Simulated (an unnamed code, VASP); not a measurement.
**In4Sb3As in VASP and in the unnamed code**

```
In Sb As
1.0
     6.32421    0.00000    0.00000
     0.00000    6.32421    0.00000
     0.00000    0.00000    6.32421
In Sb As
4 3 1
Cartesian
  1.5250 4.7992 1.5250
  1.5250 1.5250 4.7992
  4.7992 4.7992 4.7992
  4.7992 1.5250 1.5250
  0.0000 3.1621 3.1621
  3.1621 3.1621 0.0000
  3.1621 0.0000 3.1621
  0.0000 0.0000 0.0000
```

Alike in both runs: functional PBE; k mesh 6 × 6 × 6; occupations gaussian, width 0.1 eV; no spin polarisation.

The unnamed code relaxed the structure, and its values are those at the end. VASP's run is a single point on that final structure, the one shown.

|  | VASP | unnamed code |
| --- | --- | --- |
| version | VASP 6.6.1 | unnamed code |
| potentials or method | VASP PAW PBE potentials, release 64 (In_d, Sb, As) | scalar-relativistic, plane waves, PAW |
| plane-wave cutoff (eV) | 520 | 420 |
| valence electrons in the cell | 72 | 112 |

|  | VASP | unnamed code | unnamed code less VASP |
| --- | --- | --- | --- |
| gap on the k mesh at the Fermi level (eV) | none | none | - |
| pressure (GPa) | 4.6 | 4.6 | 0.00 |
| rms of the force components (eV/Å) | 0.003 | 0.000 | -0.0031 |

A gap of «none» marks a metal or a gap that the smearing closes. VASP's potentials hold 72 valence electrons a cell and the unnamed code's 112, so a difference there can come from the potentials and not from the codes. The unnamed code's warnings: stress scf threshold loose.

Spin-orbit coupling is off throughout.

Cost of the runs:

- unnamed code: 16 s of wall time on 4 threads of an Intel Xeon 6975P-C (Granite Rapids), started by `dft run input.yaml --threads 4 --pin off --max-ram 8192MiB --backend cpu --events-out ev --progress --plain --runs-dir out`.

Each run was timed once on a shared host, so it is rough. The unnamed code's time covers its whole relaxation, of 3 steps. The unnamed code was a development build.
